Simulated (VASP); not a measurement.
Input of a VASP 6.6.1 run:

POSCAR

```
Cr
1.0
   -1.4239150086      1.4239150086      1.4239150086
    1.4239150086     -1.4239150086      1.4239150086
    1.4239150086      1.4239150086     -1.4239150086
Cr
1
Direct
    0.0000000000      0.0000000000      0.0000000000
```

The input INCAR.step1:

```
SYSTEM = Cr
  ALGO = Normal
  EDIFF = 1E-5
  ENCUT = 550
  GGA = PE
  GGA_COMPAT = .FALSE.
  ISMEAR = 0
  LASPH = .TRUE.
  LCHARG = .FALSE.
  LREAL = .FALSE.
  LWAVE = .TRUE.
  NBANDS = 12
  NELM = 120
  PREC = Accurate
  SIGMA = 0.1
```

INCAR.step2

```
SYSTEM = Cr
  ALGO = Normal
  EDIFF = 1E-6
  ENCUT = 550
  GGA_COMPAT = .FALSE.
  ISIF = 2
  ISMEAR = 0
  ISTART = 1
  LASPH = .TRUE.
  LCHARG = .FALSE.
  LMIXTAU = .TRUE.
  LREAL = .FALSE.
  LWAVE = .FALSE.
  METAGGA = R2SCAN
  NBANDS = 12
  NELM = 120
  PREC = Accurate
  SIGMA = 0.1
```

Contents of KPOINTS:

```
k-points
0
G
  20 20 20
  0 0 0
```

Potentials or basis: VASP PAW PBE potentials, release 64 (Cr_pv).

Launch:

```console
$ cat potpaw_PBE.64/Cr_pv/POTCAR > POTCAR
$ cp INCAR.step1 INCAR
$ mpirun -np 1 vasp_std > vasp.out
$ cp INCAR.step2 INCAR
$ mpirun -np 1 vasp_std > vasp.out
```

Question: Estimate the pressure.

Answer: -4.7 GPa.

Question: What does it give for the band gap on the k mesh?

Answer: Zero (bands 6 and 7 overlap by 3.46 eV).

Caveat: the cell stands under tension; the PAW data sets were made with another functional, which shifts forces and pressure a little; the run has no spin polarisation. Spin polarisation is off, so any magnetic state and its effect on volume and gap are missing.

Cost: the r2SCAN single point behind this took 2.4 min on one MPI rank of Intel Xeon 8481C. The host was shared with other jobs, which can slow a run.
